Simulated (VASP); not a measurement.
Write the native input for VASP 6.6.1 that does the following.

```yaml
Task: single point
Functional: PBE
Potentials_or_basis: VASP PAW PBE potentials, release 64 (Ta_sv_GW, O, Cd_sv_GW)
Cutoff: 700 eV
k_mesh: 4 × 4 × 4
Occupations: methfessel-paxton, width 0.0548 eV
Spin: no spin polarisation
Dipole_correction: no
Further_INCAR_settings: ALGO = Normal; EDIFF = 1e-06; NBANDS = 76
```

The structure of Ta3Cd2O8 lies in POSCAR:

```
Ta3Cd2O8
1.0
    0.0000002755      6.1282176427      0.0000000976
    6.0711338065     -3.0641090948      0.0323776112
    1.8229784841     -0.0000000031     -4.9514760502
Ta O Cd
3 8 2
Direct
    0.2811811346      0.0000000000      0.0000000000
    0.7188188654      0.0000000000      0.0000000000
    0.0000000000      0.0000000000      0.5000000000
    0.0934004896      0.1868009792      0.1081393101
    0.9065995104      0.8131990208      0.8918606899
    0.3227100617      0.1951595926      0.6127217644
    0.1275504691      0.8048404074      0.3872782356
    0.6772899383      0.8048404074      0.3872782356
    0.8724495309      0.1951595926      0.6127217644
    0.6108771123      0.2217542245      0.0649142078
    0.3891228877      0.7782457755      0.9350857922
    0.7243929094      0.4487858189      0.3270113022
    0.2756070906      0.5512141811      0.6729886978
```

The input as run:

INCAR

```
ALGO = Normal
EDIFF = 1E-6
ENCUT = 700
GGA = PE
GGA_COMPAT = F
ISIF = 2
ISMEAR = 1
LASPH = T
LCHARG = F
LREAL = F
LWAVE = F
NBANDS = 76
NELM = 120
PREC = Accurate
SIGMA = 0.0548
```

KPOINTS

```
k-points
0
Gamma
  4 4 4
```

Potentials or basis: VASP PAW PBE potentials, release 64 (Ta_sv_GW, O, Cd_sv_GW).

The run is started by

```console
$ cat potpaw_PBE.64/Ta_sv_GW/POTCAR potpaw_PBE.64/O/POTCAR potpaw_PBE.64/Cd_sv_GW/POTCAR > POTCAR
$ mpirun -np 1 vasp_std > vasp.out
```

Results of the run:

| Property | Result |
| --- | --- |
| Pressure | -0.1 GPa |
| Largest force | 0.065 eV/Å |
| Band gap on the k mesh | zero (an odd number of electrons rules out a gap without spin polarisation) |

Caveat: spin-orbit coupling is left out, which moves the levels of the heavy elements; an odd number of electrons without spin polarisation forces a metal; a magnetic or distorted state may lie lower.

It took 22 min on 1 thread of Intel(R) Xeon(R) Platinum 8259CL CPU @ 2.50GHz (Skylake/Cascade Lake) (shared host), peak memory 0.71 GiB.
